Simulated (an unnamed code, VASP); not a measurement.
One calculation of CaSe, two programs

File POSCAR:

```
CaSe
1.0
    0.0000000000      2.9325182114      2.9794179578
    2.9325182114      0.0000000000      2.9794179578
    2.9325182114      2.9325182114      0.0000000000
Ca Se
1 1
Direct
    0.0000000000      0.0000000000      0.0000000000
    0.5000000000      0.5000000000      0.5000000000
```

The input INCAR.step1:

```
  PREC = Accurate
  ENCUT = 520
  EDIFF = 1E-5
  ISMEAR = 0
  SIGMA = 0.01
  LREAL = F
  LASPH = T
  NELM = 80
  ALGO = Normal
  ISIF = 2
  LWAVE = T
  LCHARG = F
  NBANDS = 15
  GGA = PE
  KPAR = 2
```

The input INCAR.step2:

```
  PREC = Accurate
  ENCUT = 520
  EDIFF = 1E-6
  ISMEAR = 0
  SIGMA = 0.01
  LREAL = F
  LASPH = T
  NELM = 80
  ALGO = Normal
  ISIF = 2
  LWAVE = F
  LCHARG = F
  GGA = PE
  LHFCALC = T
  HFSCREEN = 0.2079
  PRECFOCK = Normal
  NBANDS = 15
  ISTART = 1
  KPAR = 2
```

KPOINTS

```
regular mesh
0
Gamma
  6 6 6
```

Input for the unnamed code:

```yaml
crystal:
  lattice:
    - [0.0, 2.9325182114, 2.9794179578]
    - [2.9325182114, 0.0, 2.9794179578]
    - [2.9325182114, 2.9325182114, 0.0]
  atoms:
    - { symbol: Ca, position: [0.0, 0.0, 0.0] }
    - { symbol: Se, position: [0.5, 0.5, 0.5] }
kpoints:
  mp_grid: { grid: [6, 6, 6] }
  band_path:
    path:
      - [0.0, 0.0, 0.0]
      - [0.5, 0.0, 0.5]
      - [0.625, 0.25, 0.625]
      - [0.375, 0.375, 0.75]
      - [0.5, 0.5, 0.5]
      - [0.5, 0.25, 0.75]
    npoints: 1
hamiltonian:
  xc: hse06
scf:
  occupations: { method: fixed }
  n_extra_bands: 4
output:
  forces: true
  stress: true
  eigenvalues: true
```

Change from the starting cell: epitaxial_xy strain -1.2%.

Alike in both runs: task single point; functional HSE06; k mesh 6 × 6 × 6; no spin polarisation.

|  | VASP | unnamed code |
| --- | --- | --- |
| version | VASP 6.6.1 | unnamed code |
| potentials or method | VASP PAW PBE potentials, release 64 (Ca_sv, Se) | plane waves, PAW |
| plane-wave cutoff (eV) | 520 | 420 |
| occupations | gaussian, width 0.01 eV | fixed |
| valence electrons in the cell | 16 | 26 |

The unnamed code gave:

| Property | Result |
| --- | --- |
| gap on the k mesh at the Fermi level (eV) | 2.94 |
| pressure (GPa) | 1.3 |
| traceless stress, the component that is largest in VASP (GPa) | -1.06 |

Problem. Estimate VASP's values.

Solution. gap on the k mesh at the Fermi level (eV): 2.95; pressure (GPa): 1.3; traceless stress, the component that is largest in VASP (GPa): -1.07.

VASP's potentials hold 16 valence electrons a cell and the unnamed code's 26, so a difference there can come from the potentials and not from the codes. The unnamed code's warnings: stress exchange threshold loose, stress scf threshold loose.
